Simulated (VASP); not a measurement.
# CoSi2 (I4/mmm) in VASP: a series of runs, part 2 of 2

VASP 6.6.1. The steps go on from the part before.

## (3) Single point, PBEsol (uniaxial strain along c: -3.0 %)

File INCAR:

```
SYSTEM = CoSi2
PREC     = Accurate       ! precision mode
ENCUT    = 520            ! plane-wave cutoff, eV
EDIFF    = 1E-7           ! SCF threshold, eV
ISMEAR   = 0              ! smearing method
SIGMA    = 0.1            ! smearing width, eV
LREAL    = .FALSE.        ! projectors in reciprocal space
LASPH    = .TRUE.         ! aspherical terms in the spheres
NELM     = 80             ! most SCF steps
ALGO     = Normal         ! electronic algorithm
ISIF     = 2              ! what is computed and relaxed
LWAVE    = .FALSE.        ! write WAVECAR
LCHARG   = .FALSE.        ! write CHGCAR
GGA      = PS             ! functional
NBANDS   = 26             ! bands
```

File KPOINTS:

```
Automatic mesh
0
G
  10 10 8
  0 0 0
```

File POSCAR:

```
CoSi2
1.0
    2.6761758709      2.6761758709      0.0000000000
   -2.6761758709      2.6761758709      0.0000000000
    0.0000000000      0.0000000000      5.1531326943
Co Si
2 4
Direct
    0.0000000000      0.0000000000      0.0000000000
    0.5000000000      0.5000000000      0.5000000000
    0.0000000000      0.5000000000      0.7500000000
    0.5000000000      0.0000000000      0.7500000000
    0.5000000000      0.0000000000      0.2500000000
    0.0000000000      0.5000000000      0.2500000000
```

Potentials or basis: VASP PAW PBE potentials, release 64 (Co, Si).

Command:

```console
cat potpaw_PBE.64/Co/POTCAR potpaw_PBE.64/Si/POTCAR > POTCAR
mpirun -np 1 vasp_std > vasp.out
```

OUTCAR:

```text
SYSTEM = CoSi2
   PREC = Accurate
   ENCUT = 520
   EDIFF = 1E-7
   ISMEAR = 0
   LREAL = .FALSE.
   LASPH = .TRUE.
   NELM = 80
   ISIF = 2
   GGA = PS

 ion  position               nearest neighbor table
   1  0.000  0.000  0.000-   3 2.29   4 2.29   5 2.29   6 2.29   3 2.29   6 2.29   4 2.29   5 2.29

   2  0.500  0.500  0.500-   3 2.29   4 2.29   5 2.29   6 2.29   4 2.29   5 2.29   3 2.29   6 2.29

   3  0.000  0.500  0.750-   1 2.29   2 2.29   1 2.29   2 2.29   6 2.58   6 2.58   4 2.68   4 2.68
                             4 2.68   4 2.68
   4  0.500  0.000  0.750-   1 2.29   2 2.29   2 2.29   1 2.29   5 2.58   5 2.58   3 2.68   3 2.68
                             3 2.68   3 2.68
   5  0.500  0.000  0.250-   1 2.29   2 2.29   2 2.29   1 2.29   4 2.58   4 2.58   6 2.68   6 2.68
                             6 2.68   6 2.68
   6  0.000  0.500  0.250-   1 2.29   2 2.29   1 2.29   2 2.29   3 2.58   3 2.58   5 2.68   5 2.68
                             5 2.68   5 2.68

  LATTYP: Found a simple tetragonal cell.
 ALAT       =     3.7846842119
 C/A-ratio  =     1.3615753404

  Lattice vectors:

 A1 = (   2.6761758709,   2.6761758709,   0.0000000000)
 A2 = (  -2.6761758709,   2.6761758709,   0.0000000000)
 A3 = (   0.0000000000,   0.0000000000,   5.1531326943)

Analysis of symmetry for initial positions (statically):
=====================================================================
 Subroutine PRICEL returns following result:

  LATTYP: Found a body centered tetragonal cell.
 ALAT       =     3.7846842119
 C/A-ratio  =     1.3615753404

  Lattice vectors:

 A1 = (   0.0000000000,  -2.6761758709,  -2.5765663471)
 A2 = (   0.0000000000,   2.6761758709,  -2.5765663472)
 A3 = (   2.6761758709,   0.0000000000,   2.5765663472)

   2 primitive cells build up your supercell.

 Routine SETGRP: Setting up the symmetry group for a
 simple tetragonal supercell.

 Subroutine GETGRP returns: Found 16 space group operations
 (whereof 16 operations were pure point group operations)
[... 150 lines left out ...]
  volume/ion in A,a.u.               =      12.30        83.02
  Fermi-wavevector in a.u.,A,eV,Ry     =   1.264322  2.389222 21.749041  1.598509
  Thomas-Fermi vector in A             =   2.397633
   LORBIT       =      0    0 simple, 1 ext, 2 COOP (PROOUT), +10 PAW based schemes
   GGA     = PS    functional components
   LHFCALC =     F    Hartree Fock is set to
   AEXX    =    0.0000 exact exchange contribution
   IVDW    =     0    specifies the selected vdW correction
   LEPSILON=     F    determine dielectric tensor
   LRPA    =     F    only Hartree local field effects (RPA)
 non-spin polarized calculation
 Gauss-broadening in eV      SIGMA  =   0.10
  energy-cutoff  :      520.00
  volume of cell :       73.81
 maximum number of plane-waves:      2016
   NGX = 15   NGY = 15   NGZ = 19

 number of electron      34.0000015 magnetization

 Free energy of the ion-electron system (eV)
  ---------------------------------------------------
  ext. energy  EPLUGINS =         0.00000000
  ---------------------------------------------------
  free energy    TOTEN  =       -41.93179954 eV

  energy without entropy =      -41.92167440  energy(sigma->0) =      -41.92673697

 E-fermi :  10.5214     XC(G=0): -12.0396

 val. band max:       10.4952913657   @ k =   0.1000   0.1000   0.3750
 cond. band min:      10.5337905824   @ k =   0.3000   0.2000   0.0000
 fundamental gap:      0.0384992167
 Fermi energy:        10.5214133510

 k-point     1 :       0.0000    0.0000    0.0000
  band No.  band energies     occupation
      1      -2.8950      2.00000
      2       1.7630      2.00000
      3       3.1010      2.00000
      4       3.6868      2.00000
      5       6.1586      2.00000
      6       6.3491      2.00000
[... 685 lines left out ...]
     25      16.1313      0.00000
     26      16.9467      0.00000

 [... further k-points ...]

------------------------ aborting loop because EDIFF is reached ----------------------------------------

  FORCE on cell =-STRESS in cart. coord.  units (eV):
  Direction    XX          YY          ZZ          XY          YZ          ZX
  --------------------------------------------------------------------------------------
  -------------------------------------------------------------------------------------
  Total        0.8256256      0.8256256      2.9991544      0.0000000      0.0000000      0.0000000
  in kB       17.9210355     17.9210355     65.0996689      0.0000000      0.0000000      0.0000000
  external PRESSURE =      33.6472466 kB  Pullay stress =       0.0000000 kB

 VOLUME and BASIS-vectors are now :
 -----------------------------------------------------------------------------
  energy-cutoff  :      520.00
  volume of cell :       73.81
      direct lattice vectors                 reciprocal lattice vectors
     2.676175871  2.676175871  0.000000000     0.186833760  0.186833760  0.000000000
    -2.676175871  2.676175871  0.000000000    -0.186833760  0.186833760  0.000000000
     0.000000000  0.000000000  5.153132694     0.000000000  0.000000000  0.194056714

 POSITION                                       TOTAL-FORCE (eV/Angst)
 -----------------------------------------------------------------------------------
      0.00000      0.00000      0.00000         0.000000     -0.000000     -0.000000
      0.00000      2.67618      2.57657        -0.000000     -0.000000      0.000000
     -1.33809      1.33809      3.86485         0.000000      0.000000     -0.000000
      1.33809      1.33809      3.86485        -0.000000      0.000000     -0.000000
      1.33809      1.33809      1.28828         0.000000      0.000000     -0.000000
     -1.33809      1.33809      1.28828        -0.000000      0.000000     -0.000000
 -----------------------------------------------------------------------------------
    total drift:                               -0.000000      0.000000      0.000000

  FREE ENERGIE OF THE ION-ELECTRON SYSTEM (eV)
  ---------------------------------------------------
  free  energy   TOTEN  =       -41.9317995403 eV

  energy  without entropy=      -41.9216744042  energy(sigma->0) =      -41.92673697
```

OSZICAR:

```text
N       E                     dE             d eps       ncg     rms          rms(c)
DAV:   1     0.192137510894E+03    0.19214E+03   -0.14072E+04  5460   0.133E+03
DAV:   2    -0.306480903441E+02   -0.22279E+03   -0.20868E+03  5490   0.292E+02
DAV:   3    -0.447404475987E+02   -0.14092E+02   -0.13463E+02  6924   0.856E+01
DAV:   4    -0.451853666776E+02   -0.44492E+00   -0.44202E+00  6818   0.144E+01
DAV:   5    -0.452020257189E+02   -0.16659E-01   -0.16643E-01  7716   0.284E+00    0.221E+01
DAV:   6    -0.519758526537E+02   -0.67738E+01   -0.61116E+01  6738   0.131E+02    0.246E+01
DAV:   7    -0.418896325894E+02    0.10086E+02   -0.28444E+01  6628   0.107E+02    0.607E+00
DAV:   8    -0.420636632523E+02   -0.17403E+00   -0.34644E+00  6352   0.929E+00    0.347E+00
DAV:   9    -0.419352115670E+02    0.12845E+00   -0.30032E-01  7014   0.877E+00    0.884E-01
DAV:  10    -0.419323265085E+02    0.28851E-02   -0.26041E-02  7000   0.128E+00    0.379E-01
DAV:  11    -0.419318362740E+02    0.49023E-03   -0.34060E-03  7414   0.884E-01    0.115E-01
DAV:  12    -0.419318270880E+02    0.91861E-05   -0.50554E-04  7996   0.348E-01    0.576E-02
DAV:  13    -0.419317994251E+02    0.27663E-04   -0.85753E-05  7722   0.145E-01    0.199E-02
DAV:  14    -0.419317996017E+02   -0.17654E-06   -0.11713E-05  8334   0.279E-02    0.706E-03
DAV:  15    -0.419317995403E+02    0.61375E-07   -0.36622E-07  5904   0.478E-03
   1 F= -.41931800E+02 E0= -.41926737E+02  d E =-.101251E-01
```

Wall time 5.2 min (1 thread of Intel Xeon 8259CL, shared host); peak memory 0.3 GiB.

What came out:

```
Free energy            : -41.9318 eV
Pressure               : 3.4 GPa
Band gap on the k mesh : zero (bands 17 and 18 overlap by 3.06 eV)
```

Levels at points of the mesh, in eV from the Fermi level:
| k point | band 13 | band 14 | band 15 | band 16 | band 17 | band 18 | band 19 | band 20 | band 21 | band 22 |
| --- | --- | --- | --- | --- | --- | --- | --- | --- | --- | --- |
| (0.00, 0.00, 0.00) | -1.92 | -1.92 | -1.43 | 1.23 | 1.58 | 2.79 | 3.26 | 3.32 | 3.32 | 3.73 |
| (0.50, 0.00, 0.00) | -1.59 | -1.59 | -1.00 | -1.00 | 0.21 | 0.21 | 2.38 | 2.38 | 4.53 | 4.53 |
| (0.50, 0.50, 0.00) | -2.08 | -2.08 | -1.97 | -1.97 | -1.37 | -1.37 | 1.87 | 1.87 | 2.99 | 2.99 |
| (0.00, 0.00, 0.50) | -0.36 | -0.36 | -0.36 | -0.36 | 0.09 | 0.09 | 1.49 | 1.49 | 3.22 | 3.22 |
| (0.50, 0.00, 0.50) | -1.70 | -1.70 | -0.60 | -0.60 | -0.35 | -0.35 | 2.85 | 2.85 | 3.51 | 3.51 |
| (0.50, 0.50, 0.50) | -2.19 | -2.19 | -1.58 | -1.58 | -0.63 | -0.63 | 4.04 | 4.04 | 4.04 | 4.04 |

Caveat: the cell differs from its parent crystal (uniaxial strain along c: -3.0 %); the cell stands under pressure; the PAW data sets were made with another functional, which shifts forces and pressure a little; the run has no spin polarisation. Spin polarisation is off, so any magnetic state and its effect on volume and gap are missing.

## (4) Single point, PBEsol (uniaxial strain along c: -3.0 %, then relaxed in part)

File INCAR:

```
SYSTEM = CoSi2
  PREC = Accurate
  ENCUT = 520
  EDIFF = 1E-6
  ISMEAR = 0
  SIGMA = 0.1
  LREAL = .FALSE.
  LASPH = .TRUE.
  NELM = 80
  ALGO = Normal
  ISIF = 2
  LWAVE = .FALSE.
  LCHARG = .FALSE.
  GGA = PS
  NBANDS = 26
```

File KPOINTS:

```
regular mesh
0
G
  10 10 8
  0 0 0
```

POSCAR, as its differences from that of step 3:

```diff
@@ -2,4 +2,4 @@
 1.0
-    2.6761758709      2.6761758709      0.0000000000
-   -2.6761758709      2.6761758709      0.0000000000
+    2.6861947089      2.6861947089      0.0000000000
+   -2.6861947089      2.6861947089      0.0000000000
     0.0000000000      0.0000000000      5.1531326943
```

Command:

```console
cat potpaw_PBE.64/Co/POTCAR potpaw_PBE.64/Si/POTCAR > POTCAR
mpirun -np 1 vasp_std > vasp.out
```

It took 5.3 min on 1 thread of Intel Xeon 8259CL, shared host; peak memory 0.29 GiB.

It converged, with:

```
Free energy            : -41.9351 eV
Pressure               : 1.8 GPa
Band gap on the k mesh : zero (bands 17 and 18 overlap by 2.99 eV)
```

Stress tensor (GPa, compression positive):
```
0.15 0.00 0.00
0.00 0.15 0.00
0.00 0.00 5.24
```

Levels at points of the mesh, in eV from the Fermi level:
```csv
k point,band 14,band 15,band 16,band 17,band 18,band 19,band 20,band 21
"(0.00, 0.00, 0.00)",-1.89,-1.41,1.15,1.53,2.78,3.20,3.31,3.31
"(0.50, 0.00, 0.00)",-1.57,-0.98,-0.98,0.20,0.20,2.34,2.34,4.52
"(0.50, 0.50, 0.00)",-2.06,-1.94,-1.94,-1.35,-1.35,1.85,1.85,2.99
"(0.00, 0.00, 0.50)",-0.36,-0.36,-0.36,0.12,0.12,1.44,1.44,3.22
"(0.50, 0.00, 0.50)",-1.68,-0.61,-0.61,-0.33,-0.33,2.83,2.83,3.49
"(0.50, 0.50, 0.50)",-2.18,-1.56,-1.56,-0.62,-0.62,4.02,4.02,4.02
```

Caveat: the cell differs from its parent crystal (uniaxial strain along c: -3.0 %, then relaxed in part); the stress differs along the axes, from 0 to 5 GPa; the PAW data sets were made with another functional, which shifts forces and pressure a little; the run has no spin polarisation. Spin polarisation is off, so any magnetic state and its effect on volume and gap are missing.

## (5) Single point, PBEsol (uniaxial strain along c: -4.5 %, then relaxed in part)

File INCAR:

```
PREC = Accurate
ENCUT = 520
EDIFF = 1E-7
ISMEAR = 0
SIGMA = 0.1
LREAL = False
LASPH = True
NELM = 100
ALGO = Normal
ISIF = 2
LWAVE = False
LCHARG = True
GGA = PS
LELF = True
LVHAR = True
NBANDS = 26
```

File KPOINTS:

```
regular mesh
0
Gamma
  10 10 8
```

POSCAR, as its differences from that of step 4:

```diff
@@ -2,5 +2,5 @@
 1.0
-    2.6861947089      2.6861947089      0.0000000000
-   -2.6861947089      2.6861947089      0.0000000000
-    0.0000000000      0.0000000000      5.1531326943
+    2.7018136598      2.7018136598      0.0000000000
+   -2.7018136598      2.7018136598      0.0000000000
+    0.0000000000      0.0000000000      5.0734450753
 Co Si
```

Command:

```console
cat potpaw_PBE.64/Co/POTCAR potpaw_PBE.64/Si/POTCAR > POTCAR
mpirun -np 1 vasp_std > vasp.out
```

Run time: 4.4 min. Hardware: 1 thread of Intel Xeon 8259CL, shared host; peak memory 0.29 GiB.

The run converged. Its results:

| Property | Result |
| --- | --- |
| Free energy | -41.8874 eV |
| Pressure | 2.8 GPa |
| Band gap on the k mesh | zero (bands 17 and 18 overlap by 2.88 eV) |

Stress tensor (GPa, compression positive):
```
0.14 0.00 0.00
0.00 0.14 0.00
0.00 0.00 8.24
```

Levels at points of the mesh, in eV from the Fermi level:
```csv
k point,band 13,band 14,band 15,band 16,band 17,band 18,band 19,band 20,band 21,band 22
"(0.00, 0.00, 0.00)",-1.85,-1.85,-1.43,1.22,1.44,2.71,3.03,3.24,3.24,3.89
"(0.50, 0.00, 0.00)",-1.58,-1.58,-0.91,-0.91,0.14,0.14,2.23,2.23,4.63,4.63
"(0.50, 0.50, 0.00)",-2.11,-2.11,-1.90,-1.90,-1.33,-1.33,1.92,1.92,3.04,3.04
"(0.00, 0.00, 0.50)",-0.38,-0.38,-0.38,-0.38,0.29,0.29,1.37,1.37,3.22,3.22
"(0.50, 0.00, 0.50)",-1.67,-1.67,-0.69,-0.69,-0.30,-0.30,2.92,2.92,3.45,3.45
"(0.50, 0.50, 0.50)",-2.25,-2.25,-1.58,-1.58,-0.59,-0.59,4.16,4.16,4.16,4.16
```

Caveat: the cell differs from its parent crystal (uniaxial strain along c: -4.5 %, then relaxed in part); the stress differs along the axes, from 0 to 8 GPa; the PAW data sets were made with another functional, which shifts forces and pressure a little; the run has no spin polarisation.

## (6) Summary

```tsv
cell	gap on the mesh (eV)	pressure (GPa)
a = 3.799, b = 3.799, c = 5.073 Å, 6 atoms	none	5.2
a = 3.785, b = 3.785, c = 5.153 Å, 6 atoms	none	3.4
a = 3.799, b = 3.799, c = 5.153 Å, 6 atoms	none	1.8
a = 3.821, b = 3.821, c = 5.073 Å, 6 atoms	none	2.8
```

Alike in all rows: task single point; level PBEsol; potentials or basis VASP PAW PBE potentials, release 64 (Co, Si); no spin polarisation; k mesh 10 × 10 × 8; cutoff (eV) 520; smearing gaussian 0.1 eV.

Caveats: the PAW data sets were made with another functional, which shifts forces and pressure a little; the run has no spin polarisation; the stress differs along the axes, from 3 to 10 GPa (at least some runs); the cell stands under pressure (at least some runs); the stress differs along the axes, from 0 to 5 GPa (at least some runs); the stress differs along the axes, from 0 to 8 GPa (at least some runs).

Total energies depend on the potentials used, so only differences within one code and one set of settings carry meaning.

The gap in the log of VASP goes by the Fermi energy; the results here count the filled bands.